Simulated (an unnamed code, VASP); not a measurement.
**One calculation of NiSb, two programs**

```
Ni Sb
1.0
     3.97603    0.00000    0.00000
    -1.98802    3.44334    0.00000
     0.00000    0.00000    5.15704
Ni Sb
2 2
Cartesian
  0.0000 0.0000 0.0000
  0.0000 0.0000 2.5785
  0.0000 2.2956 1.2893
  1.9880 1.1478 3.8678
```

Alike in both runs: functional PBE; k mesh 12 × 12 × 10; occupations gaussian, width 0.1 eV; no spin polarisation.

The unnamed code relaxed the structure, and its values are those at the end. VASP's run is a single point on that final structure, the one shown.

|  | VASP | unnamed code |
| --- | --- | --- |
| version | VASP 6.6.1 | unnamed code |
| potentials or method | VASP PAW PBE potentials, release 64 (Ni, Sb) | scalar-relativistic, plane waves, PAW |
| plane-wave cutoff (eV) | 520 | 420 |
| valence electrons in the cell | 30 | 66 |

VASP gave:

```
gap on the k mesh at the Fermi level (eV) : none
pressure (GPa)                            : -0.2
```

Question: Estimate the unnamed code's values.

Answer: gap on the k mesh at the Fermi level (eV): none; pressure (GPa): 0.0.

A gap of «none» marks a metal or a gap that the smearing closes. VASP's potentials hold 30 valence electrons a cell and the unnamed code's 66, so a difference there can come from the potentials and not from the codes.

Spin-orbit coupling is off throughout.

How long it took:

|  | unnamed code | VASP |
| --- | --- | --- |
| wall time | 62 s | not given |
| run on | 1 thread | 1 core |
| processor | Intel Xeon Platinum 8375C (Ice Lake) | Intel Xeon Platinum 8259CL (Skylake/Cascade Lake) |
| launch command | `dft run input.yaml --threads 1 --pin off --max-ram 2560MiB --backend cpu --events-out ev --progress --plain --runs-dir out` | `mpirun -np 1 vasp_std > vasp.out` |

Each run was timed once on a host shared with other jobs, which can slow it. The unnamed code's time covers its whole relaxation, of 4 steps. The unnamed code was a development build.
